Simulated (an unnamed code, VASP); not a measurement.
# CdSe: VASP beside the unnamed code

File INCAR:

```
PREC = Accurate
ENCUT = 520
EDIFF = 1E-7
ISMEAR = 0
SIGMA = 0.1
LREAL = F
LASPH = T
NELM = 60
ALGO = Normal
ISIF = 2
LWAVE = F
LCHARG = F
GGA = PE
NBANDS = 16
```

The input KPOINTS:

```
regular mesh
0
Gamma
  8 8 8
```

POSCAR

```
CdSe
1.0
    4.3420191700      0.0000000000      0.0000000000
    2.1710095850      3.7602989049      0.0000000000
    2.1710095850      1.2534329683      3.5452438066
Cd Se
1 1
Direct
    0.0000000000      0.0000000000      0.0000000000
    0.2500000000      0.2500000000      0.2500000000
```

File input.yaml:

```yaml
crystal:
  lattice:
    - [4.34201917, 0.0, 0.0]
    - [2.171009585, 3.7602989049, 0.0]
    - [2.171009585, 1.2534329683, 3.5452438066]
  atoms:
    - { symbol: Cd, position: [0.0, 0.0, 0.0] }
    - { symbol: Se, position: [0.25, 0.25, 0.25] }
kpoints:
  mp_grid: { grid: [8, 8, 8] }
scf:
  occupations: { method: gaussian, width: 0.1 }
hamiltonian:
  xc: pbe
  pseudopotentials: { kind: all_electron, lapw: { basis_error: 0.001 } }
output:
  forces: true
  stress: true
  eigenvalues: true
```

Alike in both runs: task single point; functional PBE; k mesh 8 × 8 × 8; occupations gaussian, width 0.1 eV; no spin polarisation.

|  | VASP | unnamed code |
| --- | --- | --- |
| version | VASP 6.6.1 | unnamed code |
| potentials or method | VASP PAW PBE potentials, release 64 (Cd, Se), cutoff 520 eV | all-electron LAPW, scalar-relativistic |

|  | VASP | unnamed code | unnamed code less VASP |
| --- | --- | --- | --- |
| gap on the k mesh at the Fermi level (eV) | 0.55 | 0.55 | +0.001 |
| least direct gap on the mesh (eV) | 0.55 | 0.55 | +0.001 |
| pressure (GPa) | 1.6 | 1.3 | -0.26 |

The unnamed code ran all-electron here, and VASP with PAW potentials.

Cost of the runs:

- unnamed code: 16 s of wall time on 1 thread of an Intel Xeon at 2.7 GHz, started by `dft run input.yaml --threads 1 --pin off --max-ram 3072MiB --backend cpu --events-out ev --progress --plain --runs-dir out`.

Each run was timed once on a host shared with other jobs, which can slow it. A run may also have computed things that aren't shown. The unnamed code was a development build. These times show the scale of the cost.
